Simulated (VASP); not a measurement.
# Si (Fmm2) in VASP: single point with LDA

Aim: the single point of Si with LDA.

Program: VASP 6.6.1. These are calculated values, not measurements. Logs are shortened: lines on timing, memory, paths and dates and some standing lists are left out, and cuts for length are marked.

## 1. The cell of the first run

It takes space group Fmm2 (No. 42, orthorhombic). Conventional cell: a = 3.802 Å, b = 25.155 Å, c = 6.585 Å, α = 90.00°, β = 90.00°, γ = 90.00°. Within 3.1 Å of Si (site symmetry m) lie 5 Si at 2.33 to 3.02 Å. Si (site symmetry m) has 4 Si at 2.33 to 2.35 Å within 3.1 Å. Within 3.1 Å of Si (site symmetry m) lie 4 Si at 2.33 to 2.35 Å. Si (site symmetry m) has 4 Si at 2.33 to 2.35 Å within 3.1 Å.

## 2. Single point, LDA (the part above a cut slid along it)

Input file INCAR:

```
SYSTEM = Si
PREC = Accurate
ENCUT = 520
EDIFF = 1E-6
ISMEAR = 0
SIGMA = 0.03
LREAL = .False.
LASPH = .True.
NELM = 80
ALGO = Normal
ISIF = 2
LWAVE = .False.
LCHARG = .True.
LELF = .True.
LVHAR = .True.
NBANDS = 26
ISYM = 0
```

Input file KPOINTS:

```
regular mesh
0
Gamma
  10 10 3
  0 0 0
```

Input file POSCAR:

```
Si
1.0
   -3.8016851185      0.0000000000      0.0000000000
   -1.9008425592     -3.2923558898      0.0000000000
   -0.9504212796     -1.6461779449     12.5773876662
Si
8
Direct
    0.3333333333     -0.1199256782      0.9065180230
    0.3333333333      0.1300743218      0.4065180230
    0.6666666667      0.5884076552      0.1565180230
    0.6666666667      0.3384076552      0.6565180230
    0.3333333333      0.2865923448      0.0934819770
    0.3333333333      0.0365923448      0.5934819770
    0.6666666667      0.4949256782      0.3434819770
    0.6666666667      0.2449256782      0.8434819770
```

Potentials or basis: VASP PAW LDA potentials, release 64 (Si).

Started as:

```bash
$ cat potpaw_LDA.64/Si/POTCAR > POTCAR
$ mpirun -np 1 vasp_std > vasp.out
```

OUTCAR:

```text
SYSTEM = Si
   PREC = Accurate
   ENCUT = 520
   EDIFF = 1E-6
   ISMEAR = 0
   LREAL = .False.
   LASPH = .True.
   NELM = 80
   ISIF = 2
   ISYM = 0

 ion  position               nearest neighbor table
   1  0.333  0.880  0.907-   8 2.33   8 2.33   8 2.33   5 3.02   5 3.02
   2  0.333  0.130  0.407-   7 2.33   7 2.33   7 2.33   6 2.35
   3  0.667  0.588  0.157-   5 2.33   5 2.33   5 2.33   7 2.35
   4  0.667  0.338  0.657-   6 2.33   6 2.33   6 2.33   8 2.35
   5  0.333  0.287  0.093-   3 2.33   3 2.33   3 2.33   1 3.02   1 3.02
   6  0.333  0.037  0.593-   4 2.33   4 2.33   4 2.33   2 2.35
   7  0.667  0.495  0.343-   2 2.33   2 2.33   2 2.33   3 2.35
   8  0.667  0.245  0.843-   1 2.33   1 2.33   1 2.33   4 2.35

IMPORTANT INFORMATION: All symmetrisations will be switched off!
NOSYMM: (Re-)initialisation of all symmetry stuff for point group C_1.

----------------------------------------------------------------------------------------

                                     Primitive cell

  volume of cell :     157.4249

  direct lattice vectors                    reciprocal lattice vectors
    -3.801685119  0.000000000  0.000000000    -0.263041249  0.151866936  0.000000000
    -1.900842559 -3.292355890  0.000000000     0.000000000 -0.303733871 -0.039753883
    -0.950421280 -1.646177945 12.577387666     0.000000000  0.000000000  0.079507766

  length of vectors
     3.801685119  3.801685118 12.720215523     0.303733871  0.306324396  0.079507766

  position of ions in fractional coordinates (direct lattice)
     0.333333333  0.880074322  0.906518023
     0.333333333  0.130074322  0.406518023
     0.666666667  0.588407655  0.156518023
     0.666666667  0.338407655  0.656518023
     0.333333333  0.286592345  0.093481977
     0.333333333  0.036592345  0.593481977
     0.666666667  0.494925678  0.343481977
     0.666666667  0.244925678  0.843481977

  ion indices of the primitive-cell ions
   primitive index   ion index
                 1           1
                 2           2
                 3           3
                 4           4
                 5           5
                 6           6
                 7           7
                 8           8

----------------------------------------------------------------------------------------

 KPOINTS: regular mesh

Automatic generation of k-mesh.
 Grid dimensions read from file:
 generate k-points for:   10   10    3

 Generating k-lattice:

  Cartesian coordinates                     Fractional coordinates (reciprocal lattice)
    -0.026304125  0.015186694  0.000000000     0.100000000  0.000000000  0.000000000
     0.000000000 -0.030373387 -0.003975388     0.000000000  0.100000000  0.000000000
     0.000000000  0.000000000  0.026502589     0.000000000  0.000000000  0.333333333

  Length of vectors
     0.030373387  0.030632440  0.026502589

  Shift w.r.t. Gamma in fractional coordinates (k-lattice)
     0.000000000  0.000000000  0.000000000

 -----------------------------------------------------------------------------
|                                                                             |
|           W    W    AA    RRRRR   N    N  II  N    N   GGGG   !!!           |
|           W    W   A  A   R    R  NN   N  II  NN   N  G    G  !!!           |
|           W    W  A    A  R    R  N N  N  II  N N  N  G       !!!           |
|           W WW W  AAAAAA  RRRRR   N  N N  II  N  N N  G  GGG   !            |
|           WW  WW  A    A  R   R   N   NN  II  N   NN  G    G                |
|           W    W  A    A  R    R  N    N  II  N    N   GGGG   !!!           |
|                                                                             |
|     Your reciprocal lattice and k-lattice belong to different lattice       |
|     classes:                                                                |
|                                                                             |
|        The reciprocal lattice is body-centered orthorhombic,                |
|        whereas your k-lattice is base-centered monoclinic.                  |
|                                                                             |
|     Results are often still useful ...                                      |
|                                                                             |
 -----------------------------------------------------------------------------

 WARNING: IBZKPT: internal override: KBLOWUP is changed to .FALSE.
      ... skipping the blow-up phase ...

 Subroutine IBZKPT returns following result:
 ===========================================

 Found    152 irreducible k-points:

 Following reciprocal coordinates:
            Coordinates               Weight
  0.000000  0.000000  0.000000      1.000000
  0.100000  0.000000  0.000000      2.000000
  0.200000  0.000000  0.000000      2.000000
  0.300000  0.000000  0.000000      2.000000
  0.400000 -0.000000 -0.000000      2.000000
  0.500000  0.000000  0.000000      1.000000
[... 16 lines left out ...]
 -0.400000  0.200000  0.000000      2.000000
 -0.300000  0.200000 -0.000000      2.000000
 [... further k-points ...]
   k-points           NKPTS =    152   k-points in BZ     NKDIM =    152   number of bands    NBANDS=     26
   number of dos      NEDOS =    301   number of ions     NIONS =      8
   total plane-waves  NPLWV =  75264
   dimension x,y,z NGX =    28 NGY =   28 NGZ =   96
   dimension x,y,z NGXF=    56 NGYF=   56 NGZF=  192
   ions per type =               8
   NGX,Y,Z   is equivalent  to a cutoff of  12.24, 12.24, 12.55 a.u.
   NGXF,Y,Z  is equivalent  to a cutoff of  24.49, 24.49, 25.09 a.u.
 SYSTEM =  Si
   PREC   = accura    normal or accurate (medium, high low for compatibility)
   ISTART =      0    job   : 0-new  1-cont  2-samecut
   ICHARG =      2    charge: 1-file 2-atom 10-const
   ISPIN  =      1    spin polarized calculation?
   LNONCOLLINEAR =      F non collinear calculations
   LSORBIT =      F    spin-orbit coupling
   LASPH  =      T    aspherical Exc in radial PAW
   ENCUT  =  520.0 eV  38.22 Ry    6.18 a.u.   7.07  7.07 23.65*2*pi/ulx,y,z
   NELM   =     80;   NELMIN=  2; NELMDL= -5     # of ELM steps
   EDIFF  = 0.1E-05   stopping-criterion for ELM
   LREAL  =      F    real-space projection
   EDIFFG = 0.1E-04   stopping-criterion for IOM
   NSW    =      0    number of steps for IOM
   IBRION =     -1    ionic relax: 0-MD 1-quasi-New 2-CG
   NFREE  =      0    steps in history (QN), initial steepest desc. (CG)
   ISIF   =      2    stress and relaxation
   ISYM   =      0    0-nonsym 1-usesym 2-fastsym
   POTIM  = 0.5000    time-step for ionic-motion
   TEBEG  =    0.0;   TEEND  =   0.0 temperature during run
   PSTRESS=    0.0 pullay stress
   NELECT =      32.0000    total number of electrons
   NUPDOWN=      -1.0000    fix difference up-down
   EMIN   =  10.00;   EMAX   =-10.00  energy-range for DOS
   EFERMI =   0.00;   METHOD = LEGACY
   ISMEAR =     0;   SIGMA  =   0.03  broadening in eV -4-tet -1-fermi 0-gaus
   EFERMI_NEDOS =   21; number of points for ismear=-14 and -15
   IALGO  =     38    algorithm
   IMIX   =      4    mixing-type and parameters
     AMIX     =   0.40;   BMIX     =  1.00
     AMIX_MAG =   1.60;   BMIX_MAG =  1.00
  volume/ion in A,a.u.               =      19.68       132.79
  Fermi-wavevector in a.u.,A,eV,Ry     =   0.962573  1.818999 12.606436  0.926547
  Thomas-Fermi vector in A             =   2.092044
   LORBIT       =      0    0 simple, 1 ext, 2 COOP (PROOUT), +10 PAW based schemes
   GGA     = CA    functional components
   LHFCALC =     F    Hartree Fock is set to
   AEXX    =    0.0000 exact exchange contribution
   IVDW    =     0    specifies the selected vdW correction
   LEPSILON=     F    determine dielectric tensor
   LRPA    =     F    only Hartree local field effects (RPA)
 non-spin polarized calculation
 Gauss-broadening in eV      SIGMA  =   0.03
  energy-cutoff  :      520.00
  volume of cell :      157.42
 maximum number of plane-waves:      4263
   NGX = 15   NGY = 15   NGZ = 47

 number of electron      31.9999998 magnetization

 Free energy of the ion-electron system (eV)
  ---------------------------------------------------
  ext. energy  EPLUGINS =         0.00000000
  ---------------------------------------------------
  free energy    TOTEN  =       -46.27315780 eV

  energy without entropy =      -46.27171007  energy(sigma->0) =      -46.27243394

 E-fermi :   5.8430     XC(G=0):  -9.7072

 val. band max:        5.8387727657   @ k =   0.0000   0.1000   0.3333
 cond. band min:       5.8452705164   @ k =   0.0000   0.5000  -0.0000
 fundamental gap:      0.0064977507
 Fermi energy:         5.8430285405

 k-point     1 :       0.0000    0.0000    0.0000
  band No.  band energies     occupation
      1      -6.1210      2.00000
      2      -5.3633      2.00000
      3      -5.2919      2.00000
      4      -3.8442      2.00000
      5      -0.9749      2.00000
      6       1.8487      2.00000
[... 18 lines left out ...]
     25       9.2381      0.00000
     26       9.6998      0.00000

 k-point     2 :       0.1000    0.0000    0.0000
  band No.  band energies     occupation
      1      -6.0018      2.00000
      2      -5.2457      2.00000
      3      -5.1728      2.00000
      4      -3.7239      2.00000
      5      -0.9028      2.00000
      6       1.8552      2.00000
[... 18 lines left out ...]
     25       9.3281      0.00000
     26       9.6698      0.00000

 k-point     3 :       0.2000    0.0000    0.0000
  band No.  band energies     occupation
      1      -5.6488      2.00000
      2      -4.8979      2.00000
      3      -4.8204      2.00000
      4      -3.3668      2.00000
      5      -0.7472      2.00000
      6       1.6071      2.00000
[... 18 lines left out ...]
     25       9.8833      0.00000
     26      10.4057      0.00000

 k-point     4 :       0.3000    0.0000    0.0000
  band No.  band energies     occupation
      1      -5.0806      2.00000
      2      -4.3411      2.00000
      3      -4.2556      2.00000
      4      -2.7879      2.00000
      5      -0.8486      2.00000
      6       0.5880      2.00000
[... 18 lines left out ...]
     25      10.0628      0.00000
     26      10.0758      0.00000

 k-point     5 :       0.4000   -0.0000   -0.0000
  band No.  band energies     occupation
      1      -4.3652      2.00000
      2      -3.6516      2.00000
      3      -3.5566      2.00000
      4      -2.0449      2.00000
      5      -1.6160      2.00000
      6      -0.5946      2.00000
[... 18 lines left out ...]
     25      10.0558      0.00000
     26      10.0680      0.00000

 k-point     6 :       0.5000    0.0000    0.0000
  band No.  band energies     occupation
      1      -3.8854      2.00000
      2      -3.2127      2.00000
      3      -3.1169      2.00000
      4      -2.1936      2.00000
      5      -1.5220      2.00000
      6      -1.2149      2.00000
[... 427 lines left out ...]
 k-point    21 :       0.4000    0.2000   -0.0000
  band No.  band energies     occupation
      1      -4.7314      2.00000
      2      -4.1165      2.00000
      3      -3.8015      2.00000
      4      -2.4916      2.00000
      5      -0.9213      2.00000
      6       0.0573      2.00000
[... 18 lines left out ...]
     25      10.2344      0.00000
     26      10.6618      0.00000

 k-point    22 :       0.5000    0.2000    0.0000
  band No.  band energies     occupation
      1      -4.0211      2.00000
      2      -3.4345      2.00000
      3      -3.1286      2.00000
      4      -1.8247      2.00000
      5      -1.5780      2.00000
      6      -0.8137      2.00000
[... 18 lines left out ...]
     25      10.5843      0.00000
     26      11.0676      0.00000

 k-point    23 :      -0.4000    0.2000    0.0000
  band No.  band energies     occupation
      1      -3.5161      2.00000
      2      -2.9841      2.00000
      3      -2.7357      2.00000
      4      -2.1862      2.00000
      5      -1.3416      2.00000
      6      -1.1468      2.00000
[... 18 lines left out ...]
     25      10.6687      0.00000
     26      10.9043      0.00000

 k-point    24 :      -0.3000    0.2000   -0.0000
  band No.  band energies     occupation
      1      -4.0211      2.00000
      2      -3.4345      2.00000
      3      -3.1286      2.00000
      4      -1.8247      2.00000
      5      -1.5780      2.00000
      6      -0.8137      2.00000
[... 18 lines left out ...]
     25      10.5843      0.00000
     26      11.0673      0.00000

 [... further k-points ...]

------------------------ aborting loop because EDIFF is reached ----------------------------------------

  FORCE on cell =-STRESS in cart. coord.  units (eV):
  Direction    XX          YY          ZZ          XY          YZ          ZX
  --------------------------------------------------------------------------------------
  -------------------------------------------------------------------------------------
  Total       -0.7700375     -2.2455328      0.3746692     -1.2778140     -0.0481288     -0.0277875
  in kB       -7.8369862    -22.8537052      3.8131617    -13.0048358     -0.4898266     -0.2828049
  external PRESSURE =      -8.9591766 kB  Pullay stress =       0.0000000 kB

 VOLUME and BASIS-vectors are now :
 -----------------------------------------------------------------------------
  energy-cutoff  :      520.00
  volume of cell :      157.42
      direct lattice vectors                 reciprocal lattice vectors
    -3.801685119  0.000000000  0.000000000    -0.263041249  0.151866936  0.000000000
    -1.900842559 -3.292355890  0.000000000     0.000000000 -0.303733871 -0.039753883
    -0.950421280 -1.646177945 12.577387666     0.000000000  0.000000000  0.079507766

 POSITION                                       TOTAL-FORCE (eV/Angst)
 -----------------------------------------------------------------------------------
     -3.80169     -4.38981     11.40163         0.154399     -0.089669      0.666070
     -1.90084     -1.09745      5.11293         0.014832     -0.005924     -0.017811
     -3.80169     -2.19490      1.96859        -0.052983      0.033773      0.031839
     -3.80169     -2.19490      8.25728        -0.111614      0.069848     -0.146175
     -1.90084     -1.09745      1.17576         0.154855     -0.088879     -0.666070
     -1.90084     -1.09745      7.46445         0.012547     -0.009883      0.017812
     -3.80169     -2.19490      4.32011        -0.116297      0.061737      0.146174
     -3.80169     -2.19490     10.60880        -0.055740      0.028998     -0.031839
 -----------------------------------------------------------------------------------
    total drift:                                0.000000     -0.000000      0.000000

  FREE ENERGIE OF THE ION-ELECTRON SYSTEM (eV)
  ---------------------------------------------------
  free  energy   TOTEN  =       -46.2731578006 eV

  energy  without entropy=      -46.2717100734  energy(sigma->0) =      -46.27243394
```

It took 4.1 min on 1 thread of Intel Xeon 6975P-C (Granite Rapids), shared host; peak memory 0.5 GiB.

Results:

```yaml
Free_energy: -46.2732 eV
Pressure: -0.9 GPa
Largest_force: 0.690 eV/Å
Band_gap_on_the_k_mesh: zero (bands 16 and 17 overlap by 0.71 eV)
```

Forces in eV/Å, atoms in the order of the input:
```
Si   0.154 -0.090  0.666
Si   0.015 -0.006 -0.018
Si  -0.053  0.034  0.032
Si  -0.112  0.070 -0.146
Si   0.155 -0.089 -0.666
Si   0.013 -0.010  0.018
Si  -0.116  0.062  0.146
Si  -0.056  0.029 -0.032
```

Levels at points of the mesh, in eV from the Fermi level:
```tsv
k point	band 14	band 15	band 16	band 17	band 18	band 19
(0.00, 0.00, 0.00)	0.01	0.22	0.34	1.57	1.66	2.35
(0.50, 0.00, 0.00)	-1.54	-1.52	-1.46	0.08	0.86	1.33
(0.00, 0.50, 0.00)	-1.91	-1.39	-0.70	0.00	0.78	1.06
(0.50, 0.50, 0.00)	-1.91	-1.39	-0.70	0.00	0.78	1.06
```

Caveat: the cell differs from its parent crystal (the part above a cut slid along it); semilocal functionals underestimate gaps, and a narrow one can read as zero.
